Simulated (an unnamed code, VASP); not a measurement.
One calculation of SnSe, two programs

The input POSCAR:

```
SnSe
1.0
    0.0000000000      3.3639842963      3.3639842963
    3.3639842963      0.0000000000      3.3639842963
    3.3639842963      3.3639842963      0.0000000000
Sn Se
1 1
Direct
    0.0000000000      0.0000000000      0.0000000000
    0.2500000000      0.2500000000      0.2500000000
```

The input INCAR.step1:

```
  ALGO = Normal
  EDIFF = 1E-5
  ENCUT = 520
  GGA = PE
  ISIF = 2
  ISMEAR = -1
  LASPH = True
  LCHARG = False
  LREAL = False
  LWAVE = True
  NBANDS = 17
  NELM = 60
  PREC = Accurate
  SIGMA = 0.02
```

File INCAR.step2:

```
  ALGO = Normal
  EDIFF = 1E-6
  ENCUT = 520
  GGA = PE
  HFSCREEN = 0.2079
  ISIF = 2
  ISMEAR = -1
  ISTART = 1
  LASPH = True
  LCHARG = False
  LHFCALC = True
  LREAL = False
  LWAVE = False
  NBANDS = 17
  NELM = 60
  PREC = Accurate
  PRECFOCK = Normal
  SIGMA = 0.02
```

The input KPOINTS:

```
k-points
0
Gamma
  4 4 4
```

Input for the unnamed code:

```yaml
crystal:
  lattice:
    - [0.0, 3.3639842963, 3.3639842963]
    - [3.3639842963, 0.0, 3.3639842963]
    - [3.3639842963, 3.3639842963, 0.0]
  atoms:
    - { symbol: Sn, position: [0.0, 0.0, 0.0] }
    - { symbol: Se, position: [0.25, 0.25, 0.25] }
kpoints:
  mp_grid: { grid: [4, 4, 4] }
hamiltonian:
  xc: hse06
scf:
  occupations: { method: fermi_dirac, width: 0.02 }
  n_extra_bands: 4
output:
  forces: true
  stress: true
  eigenvalues: true
```

Alike in both runs: task single point; functional HSE06; k mesh 4 × 4 × 4; occupations fermi-dirac, width 0.02 eV; no spin polarisation.

```csv
,VASP,unnamed code
version,VASP 6.6.1,unnamed code
potentials or method,"VASP PAW PBE potentials, release 64 (Sn_d, Se)","plane waves, PAW"
plane-wave cutoff (eV),520,420
valence electrons in the cell,20,30
```

```tsv
	VASP	unnamed code	unnamed code less VASP
pressure (GPa)	0.1	0.1	+0.05
```

VASP's potentials hold 20 valence electrons a cell and the unnamed code's 30, so a difference there can come from the potentials and not from the codes. The unnamed code's warnings: stress exchange threshold loose, stress scf threshold loose.

Run times:

- unnamed code: 15 s of wall time on 4 threads of an Arm Neoverse N1, started by `dft run input.yaml --threads 4 --pin off --max-ram 3686MiB --backend cpu --events-out ev --progress --plain --runs-dir out`.

Each time is that of a single run on a shared host, so it is rough. A time includes anything else that the run computed. The unnamed code was a development build.
